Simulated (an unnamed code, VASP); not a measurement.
## Two plane-wave programs on Li2Fe2W

```
Li Fe W
1.0
     4.12482    0.00000    0.00000
    -2.06241    3.57220    0.00000
     0.00000    0.00000    5.43053
Li Fe W
2 2 1
Direct
  0.66667 0.33333 0.37322
  0.33333 0.66667 0.62678
  0.66667 0.33333 0.90711
  0.33333 0.66667 0.09289
  0.00000 0.00000 0.00000
```

Change from the starting cell: species swapped into the SrAl2Si2 type (P-3m1, No. 164).

Alike in both runs: functional PBE; k mesh 6 × 6 × 4; occupations gaussian, width 0.1 eV; collinear spin.

The unnamed code relaxed the structure, and its values are those at the end. VASP's run is a single point on that final structure, the one shown.

```csv
,VASP,unnamed code
version,VASP 6.6.1,unnamed code
potentials or method,"VASP PAW PBE potentials, release 64 (Li_sv, Fe, W_sv)","scalar-relativistic, plane waves, PAW"
plane-wave cutoff (eV),520,420
valence electrons in the cell,36,52
```

The unnamed code gave:

- gap on the k mesh at the Fermi level (eV): none
- rms of the force components (eV/Å): 0.001
- net moment per atom (μB): 0.61
- size of the moment on the site where the two differ most (μB): 0.41

What did VASP give for the same quantities?

gap on the k mesh at the Fermi level (eV): none; rms of the force components (eV/Å): 0.010; net moment per atom (μB): 0.60; size of the moment on the site where the two differ most (μB): 0.56.

Site moments also hang on the region over which each program counts them. A gap of «none» marks a metal or a gap that the smearing closes. VASP's potentials hold 36 valence electrons a cell and the unnamed code's 52, so a difference there can come from the potentials and not from the codes.

Neither program's run includes spin-orbit coupling. Noted on VASP's run: the cutoff is under 1.25 times that of the potentials, so the pressure is a little rough.

Run times:

|  | unnamed code | VASP |
| --- | --- | --- |
| wall time | 110 s | not given |
| run on | 1 thread | 1 core |
| processor | AMD EPYC 7B13 (Zen 3) | Intel Xeon 8259CL |
| launch command | `dft run input.yaml --threads 1 --pin off --max-ram 2560MiB --backend cpu --events-out ev --progress --plain --runs-dir out` | `mpirun -np 1 vasp_std > vasp.out` |

Each run was timed once on a host shared with other jobs, which can slow it. The unnamed code's time covers its whole relaxation, of 15 steps. The unnamed code was a development build.
